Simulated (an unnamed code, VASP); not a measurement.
## Na: VASP beside the unnamed code

```
Na
1.0
    -1.80145    1.80145    2.65565
     1.80145   -1.80145    2.65565
     1.80145    1.80145   -2.65565
Na
1
Direct
  0.00000 0.00000 0.00000
```

Alike in both runs: task single point; functional PBEsol; k mesh 16 × 16 × 16; occupations gaussian, width 0.15 eV; no spin polarisation.

|  | VASP | unnamed code |
| --- | --- | --- |
| version | VASP 6.6.1 | unnamed code |
| potentials or method | VASP PAW PBE potentials, release 64 (Na_pv) | scalar-relativistic, plane waves, PAW |
| plane-wave cutoff (eV) | 520 | 520 |
| valence electrons in the cell | 7 | 9 |

The unnamed code gave:

```
gap on the k mesh at the Fermi level (eV)                     : none
pressure (GPa)                                                : 0.5
traceless stress, the component that is largest in VASP (GPa) : -0.11
```

**Question.** Estimate VASP's values.

**Answer.** gap on the k mesh at the Fermi level (eV): none; pressure (GPa): 0.6; traceless stress, the component that is largest in VASP (GPa): -0.11.

VASP's potentials were made for PBE, not for PBEsol. A gap of «none» marks a metal or a gap that the smearing closes. The functional is the same, so the differences come from potentials, cutoffs and numerics. VASP's potentials hold 7 valence electrons a cell and the unnamed code's 9, so a difference there can come from the potentials and not from the codes.

Time and hardware:

- unnamed code: 6.6 s of wall time on 1 thread of an Arm Neoverse V1, started by `dft run input.yaml --threads 1 --pin off --max-ram 2048MiB --backend cpu --events-out ev --progress --plain --runs-dir out`.

Each time is that of a single run on a host shared with other jobs, which can slow it. A time includes anything else that the run computed. The unnamed code was a development build.
